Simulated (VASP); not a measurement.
# MgI2 (P-3m1) in VASP: single point with PBE

Aim: the single point of MgI2 with PBE.

Program: VASP 6.6.1. These are calculated values, not measurements. Logs are shortened: lines on timing, memory, paths and dates and some standing lists are left out, and cuts for length are marked.

### 1 The cell of the first run

Symmetry: P-3m1, No. 164, trigonal system. The conventional cell has a = 4.154 Å, b = 4.154 Å, c = 6.862 Å, α = 90.00°, β = 90.00°, γ = 120.00°. Mg (site symmetry -3m) has 6 I at 2.92 Å within 3.8 Å. Within 3.8 Å of I (site symmetry 3m) lie 3 Mg at 2.92 Å.

### 2 Single point, PBE

File INCAR:

```
  ALGO = Normal
  EDIFF = 1E-6
  ENCUT = 600
  GGA = PE
  GGA_COMPAT = F
  ISIF = 2
  ISMEAR = 0
  LASPH = T
  LCHARG = T
  LELF = T
  LREAL = F
  LVHAR = T
  LWAVE = F
  NBANDS = 15
  NELM = 120
  PREC = Accurate
  SIGMA = 0.1
```

File KPOINTS:

```
k-points
0
Gamma
  6 6 4
```

File POSCAR:

```
MgI2
1.0
    4.1537000000      0.0000000000      0.0000000000
   -2.0768500000      3.5972097197      0.0000000000
    0.0000000000      0.0000000000      6.8620000000
Mg I
1 2
Direct
    0.0000000000      0.0000000000      0.0000000000
    0.3333333333      0.6666666667      0.7576300000
    0.6666666667      0.3333333333      0.2423700000
```

Potentials or basis: VASP PAW PBE potentials, release 64 (Mg, I).

Started as:

```console
$ cat potpaw_PBE.64/Mg/POTCAR potpaw_PBE.64/I/POTCAR > POTCAR
$ mpirun -np 1 vasp_std > vasp.out
```

OUTCAR:

```text
EDIFF = 1E-6
   ENCUT = 600
   GGA = PE
   ISIF = 2
   ISMEAR = 0
   LASPH = T
   LREAL = F
   NELM = 120
   PREC = Accurate

 ion  position               nearest neighbor table
   1  0.000  0.000  0.000-   2 2.92   3 2.92   3 2.92   2 2.92   3 2.92   2 2.92
   2  0.333  0.667  0.758-   1 2.92   1 2.92   1 2.92
   3  0.667  0.333  0.242-   1 2.92   1 2.92   1 2.92

  LATTYP: Found a hexagonal cell.
 ALAT       =     4.1537000000
 C/A-ratio  =     1.6520210896

  Lattice vectors:

 A1 = (   4.1537000000,   0.0000000000,   0.0000000000)
 A2 = (  -2.0768500000,   3.5972097197,   0.0000000000)
 A3 = (   0.0000000000,   0.0000000000,   6.8620000000)

Analysis of symmetry for initial positions (statically):
=====================================================================
 Subroutine PRICEL returns:
 Original cell was already a primitive cell.

 Routine SETGRP: Setting up the symmetry group for a
 hexagonal supercell.

 Subroutine GETGRP returns: Found 12 space group operations
 (whereof 12 operations were pure point group operations)
 out of a pool of 24 trial point group operations.

The static configuration has the point symmetry D_3d.

Analysis of symmetry for dynamics (positions and initial velocities):
=====================================================================
 Subroutine PRICEL returns:
 Original cell was already a primitive cell.

 Routine SETGRP: Setting up the symmetry group for a
 hexagonal supercell.

 Subroutine GETGRP returns: Found 12 space group operations
 (whereof 12 operations were pure point group operations)
 out of a pool of 24 trial point group operations.

The dynamic configuration has the point symmetry D_3d.

 Subroutine INISYM returns: Found 12 space group operations
 (whereof 12 operations are pure point group operations),
 and found     1 'primitive' translations

----------------------------------------------------------------------------------------

                                     Primitive cell

  volume of cell :     102.5302

  direct lattice vectors                    reciprocal lattice vectors
     4.153700000  0.000000000  0.000000000     0.240749212  0.138996622  0.000000000
    -2.076850000  3.597209720  0.000000000     0.000000000  0.277993244  0.000000000
     0.000000000  0.000000000  6.862000000     0.000000000  0.000000000  0.145730108

  length of vectors
     4.153700000  4.153700000  6.862000000     0.277993244  0.277993244  0.145730108

  position of ions in fractional coordinates (direct lattice)
     0.000000000  0.000000000  0.000000000
     0.333333333  0.666666667  0.757630000
     0.666666667  0.333333333  0.242370000

  ion indices of the primitive-cell ions
   primitive index   ion index
                 1           1
                 2           2
                 3           3

----------------------------------------------------------------------------------------

 KPOINTS: k-points

Automatic generation of k-mesh.
 Grid dimensions read from file:
 generate k-points for:    6    6    4

 Generating k-lattice:

  Cartesian coordinates                     Fractional coordinates (reciprocal lattice)
     0.040124869  0.023166104  0.000000000     0.166666667  0.000000000  0.000000000
     0.000000000  0.046332207  0.000000000     0.000000000  0.166666667  0.000000000
     0.000000000  0.000000000  0.036432527     0.000000000  0.000000000  0.250000000

  Length of vectors
     0.046332207  0.046332207  0.036432527

  Shift w.r.t. Gamma in fractional coordinates (k-lattice)
     0.000000000  0.000000000  0.000000000

 Subroutine IBZKPT returns following result:
 ===========================================

 Found     24 irreducible k-points:

 Following reciprocal coordinates:
            Coordinates               Weight
  0.000000  0.000000  0.000000      1.000000
  0.166667 -0.000000  0.000000      6.000000
  0.333333  0.000000  0.000000      6.000000
  0.500000 -0.000000  0.000000      3.000000
  0.166667  0.166667  0.000000      6.000000
  0.333333  0.166667  0.000000     12.000000
[... 16 lines left out ...]
  0.333333  0.166667  0.500000     12.000000
  0.333333  0.333333  0.500000      2.000000
   k-points           NKPTS =     24   k-points in BZ     NKDIM =     24   number of bands    NBANDS=     15
   number of dos      NEDOS =    301   number of ions     NIONS =      3
   total plane-waves  NPLWV =  72576
   dimension x,y,z NGX =    36 NGY =   36 NGZ =   56
   dimension x,y,z NGXF=    72 NGYF=   72 NGZF=  112
   ions per type =               1   2
   NGX,Y,Z   is equivalent  to a cutoff of  14.41, 14.41, 13.57 a.u.
   NGXF,Y,Z  is equivalent  to a cutoff of  28.82, 28.82, 27.13 a.u.
 SYSTEM =  unknown system
   PREC   = accura    normal or accurate (medium, high low for compatibility)
   ISTART =      0    job   : 0-new  1-cont  2-samecut
   ICHARG =      2    charge: 1-file 2-atom 10-const
   ISPIN  =      1    spin polarized calculation?
   LNONCOLLINEAR =      F non collinear calculations
   LSORBIT =      F    spin-orbit coupling
   LASPH  =      T    aspherical Exc in radial PAW
   ENCUT  =  600.0 eV  44.10 Ry    6.64 a.u.   8.30  8.30 13.71*2*pi/ulx,y,z
   NELM   =    120;   NELMIN=  2; NELMDL= -5     # of ELM steps
   EDIFF  = 0.1E-05   stopping-criterion for ELM
   LREAL  =      F    real-space projection
   EDIFFG = 0.1E-04   stopping-criterion for IOM
   NSW    =      0    number of steps for IOM
   IBRION =     -1    ionic relax: 0-MD 1-quasi-New 2-CG
   NFREE  =      0    steps in history (QN), initial steepest desc. (CG)
   ISIF   =      2    stress and relaxation
   ISYM   =      2    0-nonsym 1-usesym 2-fastsym
   POTIM  = 0.5000    time-step for ionic-motion
   TEBEG  =    0.0;   TEEND  =   0.0 temperature during run
   PSTRESS=    0.0 pullay stress
   NELECT =      16.0000    total number of electrons
   NUPDOWN=      -1.0000    fix difference up-down
   EMIN   =  10.00;   EMAX   =-10.00  energy-range for DOS
   EFERMI =   0.00;   METHOD = LEGACY
   ISMEAR =     0;   SIGMA  =   0.10  broadening in eV -4-tet -1-fermi 0-gaus
   EFERMI_NEDOS =   21; number of points for ismear=-14 and -15
   IALGO  =     38    algorithm
   IMIX   =      4    mixing-type and parameters
     AMIX     =   0.40;   BMIX     =  1.00
     AMIX_MAG =   1.60;   BMIX_MAG =  1.00
  volume/ion in A,a.u.               =      34.18       230.64
  Fermi-wavevector in a.u.,A,eV,Ry     =   0.881382  1.665571 10.569477  0.776835
  Thomas-Fermi vector in A             =   2.001871
   LORBIT       =      0    0 simple, 1 ext, 2 COOP (PROOUT), +10 PAW based schemes
   GGA     = PE    functional components
   LHFCALC =     F    Hartree Fock is set to
   AEXX    =    0.0000 exact exchange contribution
   IVDW    =     0    specifies the selected vdW correction
   LEPSILON=     F    determine dielectric tensor
   LRPA    =     F    only Hartree local field effects (RPA)
 non-spin polarized calculation
 Gauss-broadening in eV      SIGMA  =   0.10
  energy-cutoff  :      600.00
  volume of cell :      102.53
 maximum number of plane-waves:      3448
 NGX is ok and might be reduce to    36

 number of electron      16.0000001 magnetization

 Free energy of the ion-electron system (eV)
  ---------------------------------------------------
  ext. energy  EPLUGINS =         0.00000000
  ---------------------------------------------------
  free energy    TOTEN  =        -7.69557958 eV

  energy without entropy =       -7.69557958  energy(sigma->0) =       -7.69557958

 E-fermi :   2.7308     XC(G=0):  -8.2138

 val. band max:        2.3269487631   @ k =   0.0000   0.0000   0.0000
 cond. band min:       5.8332678933   @ k =   0.5000  -0.0000   0.2500
 fundamental gap:      3.5063191301
 Fermi energy:         2.7307938956

 k-point     1 :       0.0000    0.0000    0.0000
  band No.  band energies     occupation
      1      -9.7686      2.00000
      2      -9.0521      2.00000
      3      -1.2267      2.00000
      4       1.8505      2.00000
      5       1.8505      2.00000
      6       2.2345      2.00000
      7       2.2345      2.00000
      8       2.3269      2.00000
      9       6.0134      0.00000
     10       7.0758      0.00000
     11       8.9964      0.00000
     12       8.9964      0.00000
     13       9.7941      0.00000
     14      10.4542      0.00000
     15      10.4542      0.00000

 k-point     2 :       0.1667   -0.0000    0.0000
  band No.  band energies     occupation
      1      -9.6272      2.00000
      2      -8.9811      2.00000
      3      -1.0334      2.00000
      4       0.8624      2.00000
      5       1.3824      2.00000
      6       1.5398      2.00000
      7       2.1802      2.00000
      8       2.2257      2.00000
      9       6.8840      0.00000
     10       7.7068      0.00000
     11       8.5095      0.00000
     12       9.3630      0.00000
     13       9.5111      0.00000
     14      10.3114      0.00000
     15      10.8427      0.00000

 k-point     3 :       0.3333    0.0000    0.0000
  band No.  band energies     occupation
      1      -9.2896      2.00000
      2      -8.8572      2.00000
      3      -0.8665      2.00000
      4      -0.2889      2.00000
      5       0.3563      2.00000
      6       1.0990      2.00000
      7       1.8400      2.00000
      8       1.9696      2.00000
      9       6.3614      0.00000
     10       7.7817      0.00000
     11       8.2411      0.00000
     12       9.3977      0.00000
     13       9.9207      0.00000
     14      11.0511      0.00000
     15      11.3822      0.00000
[... 343 lines left out ...]
 k-point    23 :       0.3333    0.1667    0.5000
  band No.  band energies     occupation
      1      -9.0057      2.00000
      2      -8.8908      2.00000
      3      -1.1271      2.00000
      4      -0.6545      2.00000
      5       0.3634      2.00000
      6       0.7644      2.00000
      7       1.6068      2.00000
      8       1.7377      2.00000
      9       6.6016      0.00000
     10       7.9109      0.00000
     11       8.5725      0.00000
     12       9.2014      0.00000
     13       9.4203      0.00000
     14      10.6009      0.00000
     15      11.5153      0.00000

 k-point    24 :       0.3333    0.3333    0.5000
  band No.  band energies     occupation
      1      -8.8800      2.00000
      2      -8.8800      2.00000
      3      -0.8662      2.00000
      4      -0.4619      2.00000
      5      -0.4619      2.00000
      6       0.0977      2.00000
      7       1.7707      2.00000
      8       1.7707      2.00000
      9       7.1294      0.00000
     10       8.0910      0.00000
     11       8.0910      0.00000
     12       9.6620      0.00000
     13      10.6253      0.00000
     14      10.8806      0.00000
     15      11.1143      0.00000

------------------------ aborting loop because EDIFF is reached ----------------------------------------

  FORCE on cell =-STRESS in cart. coord.  units (eV):
  Direction    XX          YY          ZZ          XY          YZ          ZX
  --------------------------------------------------------------------------------------
  -------------------------------------------------------------------------------------
  Total        0.7188401      0.7188401      0.8836828      0.0000000      0.0000000      0.0000000
  in kB       11.2328846     11.2328846     13.8087818      0.0000000      0.0000000      0.0000000
  external PRESSURE =      12.0915170 kB  Pullay stress =       0.0000000 kB

 VOLUME and BASIS-vectors are now :
 -----------------------------------------------------------------------------
  energy-cutoff  :      600.00
  volume of cell :      102.53
      direct lattice vectors                 reciprocal lattice vectors
     4.153700000  0.000000000  0.000000000     0.240749212  0.138996622  0.000000000
    -2.076850000  3.597209720  0.000000000     0.000000000  0.277993244  0.000000000
     0.000000000  0.000000000  6.862000000     0.000000000  0.000000000  0.145730108

 POSITION                                       TOTAL-FORCE (eV/Angst)
 -----------------------------------------------------------------------------------
      0.00000      0.00000      0.00000         0.000000      0.000000      0.000000
     -0.00000      2.39814      5.19886         0.000000      0.000000     -0.028233
      2.07685      1.19907      1.66314        -0.000000      0.000000      0.028233
 -----------------------------------------------------------------------------------
    total drift:                               -0.000000      0.000000     -0.000000

  FREE ENERGIE OF THE ION-ELECTRON SYSTEM (eV)
  ---------------------------------------------------
  free  energy   TOTEN  =        -7.6955795795 eV

  energy  without entropy=       -7.6955795795  energy(sigma->0) =       -7.69557958
```

Run time: 41 s. Hardware: 1 thread of Intel Xeon 8481C, shared host; peak memory 0.26 GiB.

Results:

- Free energy: -7.6956 eV
- Pressure: 1.2 GPa
- Largest force: 0.028 eV/Å
- Band gap on the k mesh: 3.51 eV (least direct gap 3.69 eV)

Forces in eV/Å, atoms in the order of the input:
```
Mg   0.000  0.000  0.000
I    0.000  0.000 -0.028
I    0.000  0.000  0.028
```

Caveat: spin-orbit coupling is left out, which moves the levels of the heavy elements; this functional lacks dispersion, which binds layers or chains, so the pressure and a relaxed spacing across them are unreliable. A k mesh can miss the band edges.
